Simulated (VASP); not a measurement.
A run of VASP 6.6.1:

Contents of INCAR:

```
PREC = Accurate
ENCUT = 520
EDIFF = 1E-6
ISMEAR = 0
SIGMA = 0.014
LREAL = False
LASPH = True
NELM = 150
ALGO = Normal
ISIF = 2
LWAVE = False
LCHARG = False
ISPIN = 2
MAGMOM = 4 0
LORBIT = 11
LMAXMIX = 4
GGA = PE
NBANDS = 20
```

KPOINTS

```
Automatic mesh
0
Gamma
  9 9 9
```

POSCAR

```
MnS
1.0
    0.0000000000      2.6045000000      2.6045000000
    2.6045000000      0.0000000000      2.6045000000
    2.6045000000      2.6045000000      0.0000000000
Mn S
1 1
Direct
    0.0000000000      0.0000000000      0.0000000000
    0.5000000000      0.5000000000      0.5000000000
```

Potentials or basis: VASP PAW PBE potentials, release 64 (Mn_pv, S).

Launch:

```bash
$ cat potpaw_PBE.64/Mn_pv/POTCAR potpaw_PBE.64/S/POTCAR > POTCAR
$ mpirun -np 1 vasp_std > vasp.out
```

Hardware: 1 thread of Oxide Virtual Turin-like Processor, with other jobs on the host.

Q: How long does it take, and how much memory?

A: Wall time 66 s on 1 thread of Oxide Virtual Turin-like Processor (shared host), peak memory 0.16 GiB. Counts: scf iterations 15, k points 35.
